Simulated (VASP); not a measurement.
# Ag (Fm-3m) in VASP: settings compared

Ag is run at these levels: r2SCAN, PBE; tasks: single point.

Everything below comes from runs of VASP 6.6.1. Logs are shortened: lines on timing, memory, paths and dates and some standing lists are left out, and cuts for length are marked.

## (1) The cell of the first run

It takes space group Fm-3m (No. 225, cubic). Conventional cell: a = 4.122 Å, b = 4.122 Å, c = 4.122 Å, α = 90.00°, β = 90.00°, γ = 90.00°. Ag (site symmetry m-3m) has 12 Ag at 2.92 Å within 3.8 Å.

## (2) Single point, r2SCAN (17.51 Å³/atom)

File POSCAR:

```
Ag
1.0
    0.0000000000      2.0612188784      2.0612188784
    2.0612188784      0.0000000000      2.0612188784
    2.0612188784      2.0612188784      0.0000000000
Ag
1
Direct
    0.0000000000      0.0000000000      0.0000000000
```

File INCAR.step1:

```
PREC = Accurate
ENCUT = 550
ISMEAR = 0
SIGMA = 0.05
LREAL = False
LASPH = True
NELM = 120
NBANDS = 12
GGA = PE
ALGO = Normal
EDIFF = 1E-5
LWAVE = True
LCHARG = False
GGA_COMPAT = False
```

File INCAR.step2:

```
PREC = Accurate
ENCUT = 550
EDIFF = 1E-6
ISMEAR = 0
SIGMA = 0.05
LREAL = False
LASPH = True
NELM = 120
ALGO = Normal
ISIF = 2
LWAVE = False
LCHARG = False
METAGGA = R2SCAN
LMIXTAU = True
NBANDS = 12
ISTART = 1
GGA_COMPAT = False
```

File KPOINTS:

```
regular mesh
0
Gamma
  18 18 18
```

Potentials or basis: VASP PAW PBE potentials, release 64 (Ag).

The run is started by

```bash
> cat potpaw_PBE.64/Ag/POTCAR > POTCAR
> cp INCAR.step1 INCAR
> mpirun -np 1 vasp_std > vasp.out
> cp INCAR.step2 INCAR
> mpirun -np 1 vasp_std > vasp.out
```

OUTCAR:

```text
PREC = Accurate
   ENCUT = 550
   EDIFF = 1E-6
   ISMEAR = 0
   LREAL = False
   LASPH = True
   NELM = 120
   ISIF = 2
   METAGGA = R2SCAN
   ISTART = 1

 ion  position               nearest neighbor table
   1  0.000  0.000  0.000-

  LATTYP: Found a face centered cubic cell.
 ALAT       =     4.1224377568

  Lattice vectors:

 A1 = (   0.0000000000,   2.0612188784,   2.0612188784)
 A2 = (   2.0612188784,   0.0000000000,   2.0612188784)
 A3 = (   2.0612188784,   2.0612188784,   0.0000000000)

Analysis of symmetry for initial positions (statically):
=====================================================================
 Subroutine PRICEL returns:
 Original cell was already a primitive cell.

 Routine SETGRP: Setting up the symmetry group for a
 face centered cubic supercell.

 Subroutine GETGRP returns: Found 48 space group operations
 (whereof 48 operations were pure point group operations)
 out of a pool of 48 trial point group operations.

The static configuration has the point symmetry O_h .

Analysis of symmetry for dynamics (positions and initial velocities):
=====================================================================
 Subroutine PRICEL returns:
 Original cell was already a primitive cell.

 Routine SETGRP: Setting up the symmetry group for a
 face centered cubic supercell.

 Subroutine GETGRP returns: Found 48 space group operations
 (whereof 48 operations were pure point group operations)
 out of a pool of 48 trial point group operations.

The dynamic configuration has the point symmetry O_h .

 Subroutine INISYM returns: Found 48 space group operations
 (whereof 48 operations are pure point group operations),
 and found     1 'primitive' translations

----------------------------------------------------------------------------------------

                                     Primitive cell

  volume of cell :      17.5147

  direct lattice vectors                    reciprocal lattice vectors
     0.000000000  2.061218878  2.061218878    -0.242574918  0.242574918  0.242574918
     2.061218878  0.000000000  2.061218878     0.242574918 -0.242574918  0.242574918
     2.061218878  2.061218878  0.000000000     0.242574918  0.242574918 -0.242574918

  length of vectors
     2.915003693  2.915003693  2.915003693     0.420152082  0.420152082  0.420152082

  position of ions in fractional coordinates (direct lattice)
     0.000000000  0.000000000  0.000000000

  ion indices of the primitive-cell ions
   primitive index   ion index
                 1           1

----------------------------------------------------------------------------------------
[... 76 lines left out ...]
   ISIF   =      2    stress and relaxation
   ISYM   =      2    0-nonsym 1-usesym 2-fastsym
   POTIM  = 0.5000    time-step for ionic-motion
   TEBEG  =    0.0;   TEEND  =   0.0 temperature during run
   PSTRESS=    0.0 pullay stress
   NELECT =      11.0000    total number of electrons
   NUPDOWN=      -1.0000    fix difference up-down
   EMIN   =  10.00;   EMAX   =-10.00  energy-range for DOS
   EFERMI =   0.00;   METHOD = LEGACY
   ISMEAR =     0;   SIGMA  =   0.05  broadening in eV -4-tet -1-fermi 0-gaus
   EFERMI_NEDOS =   21; number of points for ismear=-14 and -15
   IALGO  =     38    algorithm
   IMIX   =      4    mixing-type and parameters
     AMIX     =   0.40;   BMIX     =  1.00
     AMIX_MAG =   1.60;   BMIX_MAG =  1.00
  volume/ion in A,a.u.               =      17.51       118.19
  Fermi-wavevector in a.u.,A,eV,Ry     =   1.401969  2.649336 26.742468  1.965516
  Thomas-Fermi vector in A             =   2.524777
   LORBIT       =      0    0 simple, 1 ext, 2 COOP (PROOUT), +10 PAW based schemes
   METAGGA = R2SCAN    functional components
   LHFCALC =     F    Hartree Fock is set to
   AEXX    =    0.0000 exact exchange contribution
   IVDW    =     0    specifies the selected vdW correction
   LEPSILON=     F    determine dielectric tensor
   LRPA    =     F    only Hartree local field effects (RPA)
 non-spin polarized calculation
 Gauss-broadening in eV      SIGMA  =   0.05
  energy-cutoff  :      550.00
  volume of cell :       17.51
 maximum number of plane-waves:       532
   NGX = 11   NGY = 11   NGZ = 11

 number of electron      10.9999999 magnetization

 Free energy of the ion-electron system (eV)
  ---------------------------------------------------
  ext. energy  EPLUGINS =         0.00000000
  ---------------------------------------------------
  free energy    TOTEN  =       -21.35926561 eV

  energy without entropy =      -21.35888974  energy(sigma->0) =      -21.35907768

 E-fermi :   8.0168     XC(G=0): -12.7828

 val. band max:        8.0032809557   @ k =   0.4444   0.3333   0.0000
 cond. band min:       8.1470468802   @ k =   0.5000   0.3333   0.1111
 fundamental gap:      0.1437659245
 Fermi energy:         8.0168209052

 k-point     1 :       0.0000    0.0000    0.0000
  band No.  band energies     occupation
      1       0.3093      2.00000
      2       3.0227      2.00000
      3       3.0227      2.00000
      4       3.0227      2.00000
      5       4.0182      2.00000
      6       4.0182      2.00000
      7      24.6508      0.00000
      8      28.2103      0.00000
      9      28.2103      0.00000
     10      28.2103      0.00000
     11      33.1035      0.00000
     12      33.9827      0.00000
[... 331 lines left out ...]
 k-point    24 :      -0.2222    0.0556    0.0000
  band No.  band energies     occupation
      1       1.6613      2.00000
      2       3.0853      2.00000
      3       3.2595      2.00000
      4       3.3152      2.00000
      5       3.9782      2.00000
      6       4.3512      2.00000
      7      19.8413      0.00000
      8      24.7619      0.00000
      9      27.1356      0.00000
     10      29.6663      0.00000
     11      30.4019      0.00000
     12      31.3476      0.00000

 [... further k-points ...]
[... 5 lines left out ...]
  --------------------------------------------------------------------------------------
  -------------------------------------------------------------------------------------
  Total       -0.1396180     -0.1396180     -0.1396180      0.0000000      0.0000000     -0.0000000
  in kB      -12.7717307    -12.7717307    -12.7717307      0.0000000      0.0000000     -0.0000000
  external PRESSURE =     -12.7717307 kB  Pullay stress =       0.0000000 kB

 VOLUME and BASIS-vectors are now :
 -----------------------------------------------------------------------------
  energy-cutoff  :      550.00
  volume of cell :       17.51
      direct lattice vectors                 reciprocal lattice vectors
     0.000000000  2.061218878  2.061218878    -0.242574918  0.242574918  0.242574918
     2.061218878  0.000000000  2.061218878     0.242574918 -0.242574918  0.242574918
     2.061218878  2.061218878  0.000000000     0.242574918  0.242574918 -0.242574918

 POSITION                                       TOTAL-FORCE (eV/Angst)
 -----------------------------------------------------------------------------------
      0.00000      0.00000      0.00000         0.000000      0.000000     -0.000000
 -----------------------------------------------------------------------------------
    total drift:                               -0.000000      0.000000     -0.000000

  FREE ENERGIE OF THE ION-ELECTRON SYSTEM (eV)
  ---------------------------------------------------
  free  energy   TOTEN  =       -21.3592656134 eV

  energy  without entropy=      -21.3588897448  energy(sigma->0) =      -21.35907768
```

OUTCAR.step1:

```text
PREC = Accurate
   ENCUT = 550
   ISMEAR = 0
   LREAL = False
   LASPH = True
   NELM = 120
[... 574 lines left out ...]

 POSITION                                       TOTAL-FORCE (eV/Angst)
 -----------------------------------------------------------------------------------
      0.00000      0.00000      0.00000         0.000000     -0.000000      0.000000
 -----------------------------------------------------------------------------------
    total drift:                               -0.000000      0.000000     -0.000000

  FREE ENERGIE OF THE ION-ELECTRON SYSTEM (eV)
  ---------------------------------------------------
  free  energy   TOTEN  =        -2.7185701601 eV

  energy  without entropy=       -2.7182017473  energy(sigma->0) =       -2.71838595
```

OSZICAR.step1:

```text
N       E                     dE             d eps       ncg     rms          rms(c)
DAV:   1     0.535733041371E+02    0.53573E+02   -0.57221E+03  4712   0.868E+02
DAV:   2    -0.211259043793E+01   -0.55686E+02   -0.52957E+02  5404   0.198E+02
DAV:   3    -0.296226546691E+01   -0.84968E+00   -0.84919E+00  5464   0.257E+01
DAV:   4    -0.296498406722E+01   -0.27186E-02   -0.27185E-02  5396   0.152E+00
DAV:   5    -0.296500666651E+01   -0.22599E-04   -0.22599E-04  5600   0.124E-01    0.487E+00
DAV:   6    -0.272855405460E+01    0.23645E+00   -0.94040E-01  5072   0.866E+00    0.318E+00
DAV:   7    -0.272121930300E+01    0.73348E-02   -0.92803E-03  5444   0.914E-01    0.181E+00
DAV:   8    -0.271856323440E+01    0.26561E-02   -0.71132E-04  5280   0.207E-01    0.882E-02
DAV:   9    -0.271857016009E+01   -0.69257E-05   -0.89652E-06  5136   0.226E-02
   1 F= -.27185702E+01 E0= -.27183860E+01  d E =-.368413E-03
```

It took 1.7 min on 1 thread of Intel Xeon 8481C, shared host; peak memory 0.18 GiB.

What came out:

* Free energy: -21.3593 eV
* Pressure: -1.3 GPa
* Band gap on the k mesh: zero (an odd number of electrons rules out a gap without spin polarisation)

Caveat: the PAW data sets were made with another functional, which shifts forces and pressure a little.

## (3) Single point, PBE (17.92 Å³/atom)

This run uses another cell than the first one, of 17.92 Å³/atom.

File INCAR:

```
ALGO = Normal ; EDIFF = 1E-6
ENCUT = 500 ; GGA = PE
GGA_COMPAT = F ; ISIF = 2
ISMEAR = 0 ; LASPH = T
LCHARG = F ; LREAL = F
LWAVE = F ; NBANDS = 12
NELM = 120 ; PREC = Accurate
SIGMA = 0.05
```

File KPOINTS:

```
k-points
0
Gamma
  8 8 8
```

File POSCAR:

```
Ag
1.0
    0.0000000000      2.0770818533      2.0770818533
    2.0770818533      0.0000000000      2.0770818533
    2.0770818533      2.0770818533      0.0000000000
Ag
1
Direct
    0.0000000000      0.0000000000      0.0000000000
```

Potentials or basis: VASP PAW PBE potentials, release 64 (Ag).

The run is started by

```bash
> cat potpaw_PBE.64/Ag/POTCAR > POTCAR
> mpirun -np 1 vasp_std > vasp.out
```

OUTCAR:

```text
EDIFF = 1E-6
   ENCUT = 500
   GGA = PE
   ISIF = 2
   ISMEAR = 0
   LASPH = T
   LREAL = F
   NELM = 120
   PREC = Accurate

 ion  position               nearest neighbor table
   1  0.000  0.000  0.000-

  LATTYP: Found a face centered cubic cell.
 ALAT       =     4.1541637066

  Lattice vectors:

 A1 = (   0.0000000000,   2.0770818533,   2.0770818533)
 A2 = (   2.0770818533,   0.0000000000,   2.0770818533)
 A3 = (   2.0770818533,   2.0770818533,   0.0000000000)

Analysis of symmetry for initial positions (statically):
[... 531 lines left out ...]
      6      10.0020      0.00000
      7      11.4703      0.00000
      8      19.7414      0.00000
      9      19.9978      0.00000
     10      25.8482      0.00000
     11      30.3913      0.00000
     12      34.4548      0.00000

 [... further k-points ...]
[... 5 lines left out ...]
  --------------------------------------------------------------------------------------
  -------------------------------------------------------------------------------------
  Total        0.0114254      0.0114254      0.0114254      0.0000000      0.0000000     -0.0000000
  in kB        1.0213899      1.0213899      1.0213899      0.0000000      0.0000000     -0.0000000
  external PRESSURE =       1.0213899 kB  Pullay stress =       0.0000000 kB

 VOLUME and BASIS-vectors are now :
 -----------------------------------------------------------------------------
  energy-cutoff  :      500.00
  volume of cell :       17.92
      direct lattice vectors                 reciprocal lattice vectors
     0.000000000  2.077081853  2.077081853    -0.240722338  0.240722338  0.240722338
     2.077081853  0.000000000  2.077081853     0.240722338 -0.240722338  0.240722338
     2.077081853  2.077081853  0.000000000     0.240722338  0.240722338 -0.240722338

 POSITION                                       TOTAL-FORCE (eV/Angst)
 -----------------------------------------------------------------------------------
      0.00000      0.00000      0.00000        -0.000000      0.000000     -0.000000
 -----------------------------------------------------------------------------------
    total drift:                               -0.000000      0.000000     -0.000000

  FREE ENERGIE OF THE ION-ELECTRON SYSTEM (eV)
  ---------------------------------------------------
  free  energy   TOTEN  =        -2.6900974194 eV

  energy  without entropy=       -2.6885924307  energy(sigma->0) =       -2.68934493
```

OSZICAR:

```text
N       E                     dE             d eps       ncg     rms          rms(c)
DAV:   1     0.522871897425E+02    0.52287E+02   -0.54898E+03   696   0.808E+02
DAV:   2    -0.207669532360E+01   -0.54364E+02   -0.51895E+02   816   0.193E+02
DAV:   3    -0.292350455817E+01   -0.84681E+00   -0.84651E+00   800   0.254E+01
DAV:   4    -0.292605117977E+01   -0.25466E-02   -0.25465E-02   812   0.145E+00
DAV:   5    -0.292607205280E+01   -0.20873E-04   -0.20872E-04   812   0.119E-01    0.463E+00
DAV:   6    -0.269890600769E+01    0.22717E+00   -0.92354E-01   760   0.850E+00    0.307E+00
DAV:   7    -0.269250440329E+01    0.64016E-02   -0.76718E-03   792   0.835E-01    0.177E+00
DAV:   8    -0.269008936670E+01    0.24150E-02   -0.65310E-04   756   0.207E-01    0.942E-02
DAV:   9    -0.269009101951E+01   -0.16528E-05   -0.15263E-05   816   0.336E-02    0.182E-02
DAV:  10    -0.269009801001E+01   -0.69905E-05   -0.41656E-06   760   0.196E-02    0.894E-03
DAV:  11    -0.269009741942E+01    0.59059E-06   -0.72103E-08   408   0.256E-03
   1 F= -.26900974E+01 E0= -.26893449E+01  d E =-.150499E-02
```

Run time: 4.1 s. Hardware: 1 thread of Intel Xeon 8481C, shared host; peak memory 0.14 GiB.

What came out:

```yaml
Free_energy: -2.6901 eV
Pressure: 0.1 GPa
Band_gap_on_the_k_mesh: zero (an odd number of electrons rules out a gap without spin polarisation)
```

Levels at points of the mesh, in eV from the Fermi level:
| k point | band 4 | band 5 | band 6 | band 7 | band 8 | band 9 |
| --- | --- | --- | --- | --- | --- | --- |
| (0.00, 0.00, 0.00) | -4.37 | -3.43 | -3.43 | 16.16 | 19.44 | 19.44 |
| (0.50, 0.00, 0.00) | -2.70 | -2.70 | -0.01 | 3.59 | 15.38 | 17.61 |
| (0.50, 0.50, 0.00) | -2.51 | -2.51 | 1.90 | 6.62 | 10.66 | 10.66 |

## (4) Single point, PBE (17.66 Å³/atom)

This run uses another cell than the first one, of 17.66 Å³/atom.

File INCAR:

```
SYSTEM = Ag
ALGO = Normal
EDIFF = 1E-6
ENCUT = 500
GGA = PE
GGA_COMPAT = .False.
ISIF = 2
ISMEAR = 0
LASPH = .True.
LCHARG = .False.
LREAL = .False.
LWAVE = .False.
NBANDS = 12
NELM = 120
PREC = Accurate
SIGMA = 0.05
```

File KPOINTS:

```
k-points
0
Gamma
  8 8 8
  0 0 0
```

File POSCAR:

```
Ag
1.0
    0.0000000000      2.0670121748      2.0670121748
    2.0670121748      0.0000000000      2.0670121748
    2.0670121748      2.0670121748      0.0000000000
Ag
1
Direct
    0.0000000000      0.0000000000      0.0000000000
```

The run is started by

```bash
> cat potpaw_PBE.64/Ag/POTCAR > POTCAR
> mpirun -np 1 vasp_std > vasp.out
```

Wall time 4.6 s (1 thread of Intel Xeon 8481C, shared host); peak memory 0.14 GiB.

Results (log left out):

```yaml
Free_energy: -2.6889 eV
Pressure: 1.3 GPa
Band_gap_on_the_k_mesh: zero (an odd number of electrons rules out a gap without spin polarisation)
```

Levels at points of the mesh, in eV from the Fermi level:
```tsv
k point	band 2	band 3	band 4	band 5	band 6	band 7	band 8	band 9	band 10	band 11
(0.00, 0.00, 0.00)	-4.43	-4.43	-4.43	-3.46	-3.46	16.19	19.56	19.56	19.56	24.28
(0.50, 0.00, 0.00)	-4.45	-4.45	-2.71	-2.71	-0.05	3.66	15.42	17.76	17.76	22.61
(0.50, 0.50, 0.00)	-5.83	-2.74	-2.51	-2.51	1.89	6.72	10.74	10.74	17.02	17.05
```

(Part 1 of 2 ends here.)

The gap in the log of VASP goes by the Fermi energy; the results here count the filled bands.